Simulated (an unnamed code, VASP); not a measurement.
## VOsC6N6: VASP beside the unnamed code

```xyz
14
Lattice="0.0000 5.0720 5.0720 5.0720 0.0000 5.0720 5.0720 5.0720 0.0000" Properties=species:S:1:pos:R:3 pbc="T T T"
V     0.0000    0.0000    0.0000
Os    5.0720    5.0720    5.0720
C     1.9170    5.0720    5.0720
C     5.0720    1.9170    5.0720
C     5.0720    5.0720    1.9170
C     8.2270    5.0720    5.0720
C     5.0720    8.2270    5.0720
C     5.0720    5.0720    8.2270
N     3.0870    5.0720    5.0720
N     5.0720    3.0870    5.0720
N     5.0720    5.0720    3.0870
N     7.0570    5.0720    5.0720
N     5.0720    7.0570    5.0720
N     5.0720    5.0720    7.0570
```

Alike in both runs: task single point; functional PBE; k mesh 4 × 4 × 4; occupations gaussian, width 0.1 eV; collinear spin.

|  | VASP | unnamed code |
| --- | --- | --- |
| version | VASP 6.6.1 | unnamed code |
| potentials or method | VASP PAW PBE potentials, release 64 (V_sv, Os, C, N) | scalar-relativistic, plane waves, PAW |
| plane-wave cutoff (eV) | 520 | 420 |
| valence electrons in the cell | 75 | 83 |

VASP gave:

| Property | Result |
| --- | --- |
| gap on the k mesh at the Fermi level (eV) | none |
| pressure (GPa) | 7.1 |
| rms of the force components (eV/Å) | 0.631 |
| net moment per atom (μB) | 0.07 |
| size of the moment on the site where the two differ most (μB) | 0.90 |

Q: What did the unnamed code give for the same quantities?

A: gap on the k mesh at the Fermi level (eV): none; pressure (GPa): 6.4; rms of the force components (eV/Å): 0.690; net moment per atom (μB): 0.07; size of the moment on the site where the two differ most (μB): 0.66.

Site moments also hang on the region over which each program counts them. Atom by atom the forces differ by 0.144 eV/Å (rms over components). A gap of «none» marks a metal or a gap that the smearing closes. VASP's potentials hold 75 valence electrons a cell and the unnamed code's 83, so a difference there can come from the potentials and not from the codes. The unnamed code's warnings: seeded moment not kept.

Neither program's run includes spin-orbit coupling. Noted on VASP's run: the standard files for N, O and F lose accuracy on very short bonds.

Run times:

|  | VASP | unnamed code |
| --- | --- | --- |
| wall time | not given | 69 s |
| run on | 1 core | 1 thread |
| processor | Intel Xeon 6975P-C (Granite Rapids) | Intel Xeon at 2.5 GHz (Skylake/Cascade Lake) |
| launch command | `mpirun -np 1 vasp_std > vasp.out` | `dft run input.yaml --threads 1 --pin off --max-ram 2560MiB --backend cpu --events-out ev --progress --plain --runs-dir out` |

Each run was timed once on a shared host, so it is rough. A run may also have computed things that aren't shown. The unnamed code was a development build. These times show the scale of the cost.
